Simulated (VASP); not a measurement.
# Li (Cm) in VASP: notebook

The runs below take Li through single point, with LDA.

All numbers are computed with VASP 6.6.1; they aren't measurements. Logs are shortened: lines on timing, memory, paths and dates and some standing lists are left out, and cuts for length are marked.

**1. The cell of the first run**

The structure is monoclinic, space group Cm (No. 8). The conventional cell has a = 4.949 Å, b = 8.572 Å, c = 5.909 Å, α = 90.00°, β = 102.09°, γ = 90.00°. Within 3.3 Å of Li (site symmetry m) lie 10 Li at 2.38 to 3.20 Å. Li (site symmetry 1) has 12 Li at 2.86 to 3.45 Å within 3.8 Å. Within 3.8 Å of Li (site symmetry m) lie 14 Li at 2.89 to 3.20 Å. Within 3.3 Å of Li (site symmetry 1) lie 9 Li at 2.38 to 3.20 Å.

**2. Single point, LDA**

The input, INCAR:

```
PREC = Accurate
ENCUT = 750
EDIFF = 1E-6
ISMEAR = 1
SIGMA = 0.02
LREAL = False
LASPH = True
NELM = 120
ALGO = Normal
ISIF = 2
LWAVE = False
LCHARG = True
GGA = CA
LELF = True
LVHAR = True
NBANDS = 18
GGA_COMPAT = False
```

The input, KPOINTS:

```
Automatic mesh
0
Gamma
  4 4 3
```

The input, POSCAR:

```
Li
1.0
    4.9488700000      0.0000000000      0.0000000000
   -2.4744300000      4.2858400000      0.0000000000
    0.6186100000      1.0714600000      5.7776800000
Li
6
Direct
    0.0000000000      0.0000000000      0.0000000000
    0.6041666667      0.2708333333      0.2500000000
    0.2708333333      0.6041666667      0.2500000000
   -0.1250000000     -0.1250000000      0.5000000000
    0.4791666667      0.1458333333      0.7500000000
    0.1458333333      0.4791666667      0.7500000000
```

Potentials or basis: VASP PAW LDA potentials, release 64 (Li_sv).

Command:

```bash
$ cat potpaw_LDA.64/Li_sv/POTCAR > POTCAR
$ mpirun -np 1 vasp_std > vasp.out
```

OUTCAR:

```text
PREC = Accurate
   ENCUT = 750
   EDIFF = 1E-6
   ISMEAR = 1
   LREAL = False
   LASPH = True
   NELM = 120
   ISIF = 2
   GGA = CA

 ion  position               nearest neighbor table
   1  0.000  0.000  0.000-   6 2.38   5 2.38
   2  0.604  0.271  0.250-
   3  0.271  0.604  0.250-
   4  0.875  0.875  0.500-
   5  0.479  0.146  0.750-   1 2.38
   6  0.146  0.479  0.750-   1 2.38

  LATTYP: Found a base centered monoclinic cell.
 ALAT       =     4.9488663166
 B/A-ratio  =     1.7320505004
 C/A-ratio  =     1.1939426114
 COS(beta)  =    -0.2093902987

  Lattice vectors:

 A1 = (  -4.9488700000,   0.0000000000,   0.0000000000)
 A2 = (   2.4744300000,  -4.2858400000,   0.0000000000)
 A3 = (   0.6186100000,   1.0714600000,   5.7776800000)

Analysis of symmetry for initial positions (statically):
=====================================================================
 Subroutine PRICEL returns:
 Original cell was already a primitive cell.

 Routine SETGRP: Setting up the symmetry group for a
 base centered monoclinic supercell.

 Subroutine GETGRP returns: Found  2 space group operations
 (whereof  2 operations were pure point group operations)
 out of a pool of  4 trial point group operations.

The static configuration has the point symmetry C_1h.

Analysis of symmetry for dynamics (positions and initial velocities):
=====================================================================
 Subroutine PRICEL returns:
 Original cell was already a primitive cell.

 Routine SETGRP: Setting up the symmetry group for a
 base centered monoclinic supercell.

 Subroutine GETGRP returns: Found  2 space group operations
 (whereof  2 operations were pure point group operations)
 out of a pool of  4 trial point group operations.

The dynamic configuration has the point symmetry C_1h.

 Subroutine INISYM returns: Found  2 space group operations
 (whereof  2 operations are pure point group operations),
 and found     1 'primitive' translations

----------------------------------------------------------------------------------------

                                     Primitive cell

  volume of cell :     122.5450

  direct lattice vectors                    reciprocal lattice vectors
     4.948870000  0.000000000  0.000000000     0.202066330  0.116663009 -0.043269963
    -2.474430000  4.285840000  0.000000000     0.000000000  0.233326489 -0.043269963
     0.618610000  1.071460000  5.777680000     0.000000000  0.000000000  0.173079852

  length of vectors
     4.948870000  4.948861317  5.908662374     0.237304339  0.237304741  0.173079852

  position of ions in fractional coordinates (direct lattice)
     0.000000000  0.000000000  0.000000000
     0.604166667  0.270833333  0.250000000
     0.270833333  0.604166667  0.250000000
     0.875000000  0.875000000  0.500000000
     0.479166667  0.145833333  0.750000000
     0.145833333  0.479166667  0.750000000

  ion indices of the primitive-cell ions
   primitive index   ion index
                 1           1
                 2           2
                 3           3
                 4           4
                 5           5
                 6           6

----------------------------------------------------------------------------------------

 KPOINTS: Automatic mesh

Automatic generation of k-mesh.
 Grid dimensions read from file:
 generate k-points for:    4    4    3

 Generating k-lattice:

  Cartesian coordinates                     Fractional coordinates (reciprocal lattice)
     0.050516583  0.029165752 -0.010817491     0.250000000  0.000000000  0.000000000
     0.000000000  0.058331622 -0.010817491     0.000000000  0.250000000 -0.000000000
     0.000000000  0.000000000  0.057693284     0.000000000  0.000000000  0.333333333

  Length of vectors
     0.059326085  0.059326185  0.057693284

  Shift w.r.t. Gamma in fractional coordinates (k-lattice)
     0.000000000  0.000000000  0.000000000

 Subroutine IBZKPT returns following result:
 ===========================================

 Found     17 irreducible k-points:

 Following reciprocal coordinates:
            Coordinates               Weight
  0.000000  0.000000  0.000000      1.000000
  0.250000 -0.000000  0.000000      4.000000
  0.500000 -0.000000  0.000000      2.000000
  0.250000  0.250000  0.000000      2.000000
  0.500000  0.250000  0.000000      4.000000
 -0.250000  0.250000 -0.000000      2.000000
[... 9 lines left out ...]
 -0.250000  0.500000  0.333333      4.000000
 -0.250000 -0.250000  0.333333      2.000000
   k-points           NKPTS =     17   k-points in BZ     NKDIM =     17   number of bands    NBANDS=     18
   number of dos      NEDOS =    301   number of ions     NIONS =      6
   total plane-waves  NPLWV = 124416
   dimension x,y,z NGX =    48 NGY =   48 NGZ =   54
   dimension x,y,z NGXF=    96 NGYF=   96 NGZF=  108
   ions per type =               6
   NGX,Y,Z   is equivalent  to a cutoff of  16.12, 16.12, 15.19 a.u.
   NGXF,Y,Z  is equivalent  to a cutoff of  32.25, 32.25, 30.39 a.u.
 SYSTEM =  unknown system
   PREC   = accura    normal or accurate (medium, high low for compatibility)
   ISTART =      0    job   : 0-new  1-cont  2-samecut
   ICHARG =      2    charge: 1-file 2-atom 10-const
   ISPIN  =      1    spin polarized calculation?
   LNONCOLLINEAR =      F non collinear calculations
   LSORBIT =      F    spin-orbit coupling
   LASPH  =      T    aspherical Exc in radial PAW
   ENCUT  =  750.0 eV  55.12 Ry    7.42 a.u.  11.05 11.05 13.19*2*pi/ulx,y,z
   NELM   =    120;   NELMIN=  2; NELMDL= -5     # of ELM steps
   EDIFF  = 0.1E-05   stopping-criterion for ELM
   LREAL  =      F    real-space projection
   EDIFFG = 0.1E-04   stopping-criterion for IOM
   NSW    =      0    number of steps for IOM
   IBRION =     -1    ionic relax: 0-MD 1-quasi-New 2-CG
   NFREE  =      0    steps in history (QN), initial steepest desc. (CG)
   ISIF   =      2    stress and relaxation
   ISYM   =      2    0-nonsym 1-usesym 2-fastsym
   POTIM  = 0.5000    time-step for ionic-motion
   TEBEG  =    0.0;   TEEND  =   0.0 temperature during run
   PSTRESS=    0.0 pullay stress
   NELECT =      18.0000    total number of electrons
   NUPDOWN=      -1.0000    fix difference up-down
   EMIN   =  10.00;   EMAX   =-10.00  energy-range for DOS
   EFERMI =   0.00;   METHOD = LEGACY
   ISMEAR =     1;   SIGMA  =   0.02  broadening in eV -4-tet -1-fermi 0-gaus
   EFERMI_NEDOS =   21; number of points for ismear=-14 and -15
   IALGO  =     38    algorithm
   IMIX   =      4    mixing-type and parameters
     AMIX     =   0.40;   BMIX     =  1.00
     AMIX_MAG =   1.60;   BMIX_MAG =  1.00
  volume/ion in A,a.u.               =      20.42       137.83
  Fermi-wavevector in a.u.,A,eV,Ry     =   0.863775  1.632298 10.151400  0.746107
  Thomas-Fermi vector in A             =   1.981774
   LORBIT       =      0    0 simple, 1 ext, 2 COOP (PROOUT), +10 PAW based schemes
   GGA     = CA    functional components
   LHFCALC =     F    Hartree Fock is set to
   AEXX    =    0.0000 exact exchange contribution
   IVDW    =     0    specifies the selected vdW correction
   LEPSILON=     F    determine dielectric tensor
   LRPA    =     F    only Hartree local field effects (RPA)
 non-spin polarized calculation
 Methfessel and Paxton  Order N= 1 SIGMA  =   0.02
  energy-cutoff  :      750.00
  volume of cell :      122.54
 maximum number of plane-waves:      5730
 NGX is ok and might be reduce to    48

 number of electron      18.0000009 magnetization

 Free energy of the ion-electron system (eV)
  ---------------------------------------------------
  ext. energy  EPLUGINS =         0.00000000
  ---------------------------------------------------
  free energy    TOTEN  =       -11.67735655 eV

  energy without entropy =      -11.67698711  energy(sigma->0) =      -11.67723341

 E-fermi :   0.5433     XC(G=0):  -7.1112

 val. band max:        0.5345178308   @ k =  -0.2500   0.0000   0.3333
 cond. band min:       0.5525392515   @ k =   0.2500  -0.0000   0.0000
 fundamental gap:      0.0180214206
 Fermi energy:         0.5433235280

 k-point     1 :       0.0000    0.0000    0.0000
  band No.  band energies     occupation
      1     -45.2607      2.00000
      2     -45.1993      2.00000
      3     -45.1967      2.00000
      4     -45.0961      2.00000
      5     -45.0752      2.00000
      6     -44.9985      2.00000
[... 10 lines left out ...]
     17       6.0356      0.00000
     18       6.2483      0.00000

 k-point     2 :       0.2500   -0.0000    0.0000
  band No.  band energies     occupation
      1     -45.2591      2.00000
      2     -45.2036      2.00000
      3     -45.1941      2.00000
      4     -45.0934      2.00000
      5     -45.0778      2.00000
      6     -44.9986      2.00000
[... 10 lines left out ...]
     17       6.0329      0.00000
     18       6.6278      0.00000

 k-point     3 :       0.5000   -0.0000    0.0000
  band No.  band energies     occupation
      1     -45.2574      2.00000
      2     -45.2064      2.00000
      3     -45.1929      2.00000
      4     -45.0891      2.00000
      5     -45.0821      2.00000
      6     -44.9987      2.00000
[... 10 lines left out ...]
     17       7.0128      0.00000
     18       7.6577      0.00000

 k-point     4 :       0.2500    0.2500    0.0000
  band No.  band energies     occupation
      1     -45.2574      2.00000
      2     -45.2063      2.00000
      3     -45.1929      2.00000
      4     -45.0891      2.00000
      5     -45.0821      2.00000
      6     -44.9987      2.00000
[... 10 lines left out ...]
     17       5.7310      0.00000
     18       7.6261      0.00000

 k-point     5 :       0.5000    0.2500    0.0000
  band No.  band energies     occupation
      1     -45.2562      2.00000
      2     -45.2101      2.00000
      3     -45.1903      2.00000
      4     -45.0891      2.00000
      5     -45.0821      2.00000
      6     -44.9987      2.00000
[... 10 lines left out ...]
     17       6.0552      0.00000
     18       6.7257      0.00000

 k-point     6 :      -0.2500    0.2500   -0.0000
  band No.  band energies     occupation
      1     -45.2580      2.00000
      2     -45.2079      2.00000
      3     -45.1908      2.00000
      4     -45.0934      2.00000
      5     -45.0779      2.00000
      6     -44.9986      2.00000
[... 10 lines left out ...]
     17       5.6020      0.00000
     18       7.0190      0.00000

 k-point     7 :       0.5000    0.5000    0.0000
  band No.  band energies     occupation
      1     -45.2549      2.00000
      2     -45.2133      2.00000
      3     -45.1884      2.00000
      4     -45.0891      2.00000
      5     -45.0822      2.00000
      6     -44.9987      2.00000
[... 10 lines left out ...]
     17       7.7213      0.00000
     18       8.0312      0.00000

 k-point     8 :       0.0000    0.0000    0.3333
  band No.  band energies     occupation
      1     -45.2605      2.00000
      2     -45.1993      2.00000
      3     -45.1969      2.00000
      4     -45.0962      2.00000
      5     -45.0753      2.00000
      6     -44.9986      2.00000
[... 10 lines left out ...]
     17       5.1516      0.00000
     18       6.1716      0.00000
[... 82 lines left out ...]
     17       7.3205      0.00000
     18       8.1228      0.00000

 k-point    13 :       0.5000    0.2500    0.3333
  band No.  band energies     occupation
      1     -45.2561      2.00000
      2     -45.2100      2.00000
      3     -45.1903      2.00000
      4     -45.0892      2.00000
      5     -45.0822      2.00000
      6     -44.9988      2.00000
[... 10 lines left out ...]
     17       6.4779      0.00000
     18       7.2995      0.00000

 k-point    14 :      -0.2500    0.2500    0.3333
  band No.  band energies     occupation
      1     -45.2578      2.00000
      2     -45.2078      2.00000
      3     -45.1909      2.00000
      4     -45.0935      2.00000
      5     -45.0779      2.00000
      6     -44.9987      2.00000
[... 10 lines left out ...]
     17       6.2882      0.00000
     18       6.9934      0.00000

 k-point    15 :       0.5000    0.5000    0.3333
  band No.  band energies     occupation
      1     -45.2548      2.00000
      2     -45.2132      2.00000
      3     -45.1884      2.00000
      4     -45.0892      2.00000
      5     -45.0822      2.00000
      6     -44.9988      2.00000
[... 10 lines left out ...]
     17       6.7563      0.00000
     18       8.4508      0.00000

 k-point    16 :      -0.2500    0.5000    0.3333
  band No.  band energies     occupation
      1     -45.2561      2.00000
      2     -45.2100      2.00000
      3     -45.1903      2.00000
      4     -45.0892      2.00000
      5     -45.0822      2.00000
      6     -44.9988      2.00000
[... 10 lines left out ...]
     17       6.6818      0.00000
     18       7.7133      0.00000

 k-point    17 :      -0.2500   -0.2500    0.3333
  band No.  band energies     occupation
      1     -45.2573      2.00000
      2     -45.2063      2.00000
      3     -45.1929      2.00000
      4     -45.0892      2.00000
      5     -45.0822      2.00000
      6     -44.9988      2.00000
[... 10 lines left out ...]
     17       6.0537      0.00000
     18       6.9815      0.00000

------------------------ aborting loop because EDIFF is reached ----------------------------------------

  FORCE on cell =-STRESS in cart. coord.  units (eV):
  Direction    XX          YY          ZZ          XY          YZ          ZX
  --------------------------------------------------------------------------------------
  -------------------------------------------------------------------------------------
  Total       -0.1002962     -0.2432693     -0.7370463     -0.1238194     -0.3461469     -0.1998487
  in kB       -1.3112922     -3.1805516     -9.6362907     -1.6188396     -4.5255929     -2.6128618
  external PRESSURE =      -4.7093782 kB  Pullay stress =       0.0000000 kB

 VOLUME and BASIS-vectors are now :
 -----------------------------------------------------------------------------
  energy-cutoff  :      750.00
  volume of cell :      122.54
      direct lattice vectors                 reciprocal lattice vectors
     4.948870000  0.000000000  0.000000000     0.202066330  0.116663009 -0.043269963
    -2.474430000  4.285840000  0.000000000     0.000000000  0.233326489 -0.043269963
     0.618610000  1.071460000  5.777680000     0.000000000  0.000000000  0.173079852

 POSITION                                       TOTAL-FORCE (eV/Angst)
 -----------------------------------------------------------------------------------
      0.00000      0.00000      0.00000        -0.431591     -0.747535      0.631936
      2.47444      1.42861      1.44442        -0.024786      0.000468     -0.096872
      0.00000      2.85723      1.44442         0.012798     -0.021232     -0.096872
      2.47444      4.28584      2.88884         0.028436      0.049253      0.162047
      2.47444      1.42861      4.33326         0.578572      0.145326     -0.300119
      0.00000      2.85723      4.33326        -0.163428      0.573720     -0.300119
 -----------------------------------------------------------------------------------
    total drift:                               -0.000159     -0.000277      0.000257

  FREE ENERGIE OF THE ION-ELECTRON SYSTEM (eV)
  ---------------------------------------------------
  free  energy   TOTEN  =       -11.6773565516 eV

  energy  without entropy=      -11.6769871145  energy(sigma->0) =      -11.67723341
```

It took 77 s on 1 thread of Intel Xeon (Emerald Rapids), shared host; peak memory 0.26 GiB.

What came out:

| Quantity | Value |
| --- | --- |
| Free energy | -11.6774 eV |
| Pressure | -0.5 GPa |
| Largest force | 1.070 eV/Å |
| Band gap on the k mesh | zero (bands 9 and 10 overlap by 2.69 eV) |

Forces on the atoms (eV/Å):
```
Li  -0.432 -0.748  0.632
Li  -0.025  0.000 -0.097
Li   0.013 -0.021 -0.097
Li   0.028  0.049  0.162
Li   0.579  0.145 -0.300
Li  -0.163  0.574 -0.300
```

Levels at points of the mesh, in eV from the Fermi level:
| k point | band 6 | band 7 | band 8 | band 9 | band 10 | band 11 | band 12 | band 13 |
| --- | --- | --- | --- | --- | --- | --- | --- | --- |
| (0.00, 0.00, 0.00) | -45.54 | -3.44 | -0.44 | 0.19 | 1.93 | 1.95 | 2.62 | 2.67 |
| (0.50, 0.00, 0.00) | -45.54 | -1.91 | -1.87 | -0.03 | 0.19 | 1.42 | 1.57 | 2.70 |
| (0.50, 0.50, 0.00) | -45.54 | -1.96 | -1.94 | 0.45 | 0.59 | 0.78 | 1.74 | 2.30 |

Caveat: the k points lie up to 0.37 Å⁻¹ apart, too coarse for converged energies and pressures of a metal; forces of over 1 eV/Å act on the atoms, so gaps and moduli don't describe the material at rest.

**3. Single point, LDA**

The input, INCAR:

```
ALGO = Normal
EDIFF = 1E-6
ENCUT = 750
GGA_COMPAT = False
ISIF = 2
ISMEAR = 1
LASPH = True
LCHARG = False
LREAL = False
LWAVE = False
NBANDS = 18
NELM = 120
PREC = Accurate
SIGMA = 0.02
```

The input, KPOINTS:

```
k-points
0
Gamma
  4 4 3
```

The input, POSCAR:

```
Li
1.0
    4.9488700000      0.0000000000      0.0000000000
   -2.4744300000      4.2858400000      0.0000000000
    1.8558300000      3.2143800000      5.7776800000
Li
6
Direct
    0.0000000000      0.0000000000      0.0000000000
    0.4791666667      0.1458333333      0.2500000000
    0.1458333333      0.4791666667      0.2500000000
   -0.3750000000     -0.3750000000      0.5000000000
    0.1041666667     -0.2291666667      0.7500000000
   -0.2291666667      0.1041666667      0.7500000000
```

Potentials or basis: VASP PAW LDA potentials, release 64 (Li_sv).

Command:

```bash
$ cat potpaw_LDA.64/Li_sv/POTCAR > POTCAR
$ mpirun -np 1 vasp_std > vasp.out
```

It took 90 s on 1 thread of Intel Xeon (Emerald Rapids), shared host; peak memory 0.28 GiB.

It converged, with:

```
Free energy            : -11.7097 eV
Pressure               : -0.4 GPa
Largest force          : 1.121 eV/Å
Band gap on the k mesh : zero (bands 9 and 10 overlap by 2.74 eV)
```

Forces in eV/Å, atoms in the order of the input:
```
Li   0.450  0.779  0.668
Li  -0.001  0.013 -0.093
Li   0.012  0.005 -0.093
Li  -0.022 -0.038  0.152
Li   0.165 -0.601 -0.318
Li  -0.603 -0.158 -0.318
```

Stress tensor (GPa, compression positive):
```
-0.22 -0.26  0.78
-0.26 -0.52  1.35
 0.78  1.35 -0.52
```

Levels at points of the mesh, in eV from the Fermi level:
```csv
k point,band 5,band 6,band 7,band 8,band 9,band 10,band 11,band 12,band 13,band 14
"(0.00, 0.00, 0.00)",-45.55,-45.46,-3.38,-0.37,0.26,1.99,2.01,2.69,2.74,3.88
"(0.50, 0.00, 0.00)",-45.55,-45.46,-1.47,-1.36,-0.68,-0.45,1.07,1.31,3.24,3.54
"(0.50, 0.50, 0.00)",-45.55,-45.46,-1.90,-1.87,0.52,0.66,0.85,1.81,2.37,3.14
```

Caveat: the k points lie up to 0.40 Å⁻¹ apart, too coarse for converged energies and pressures of a metal; forces of over 1 eV/Å act on the atoms, so gaps and moduli don't describe the material at rest.

The gap in the log of VASP goes by the Fermi energy; the results here count the filled bands.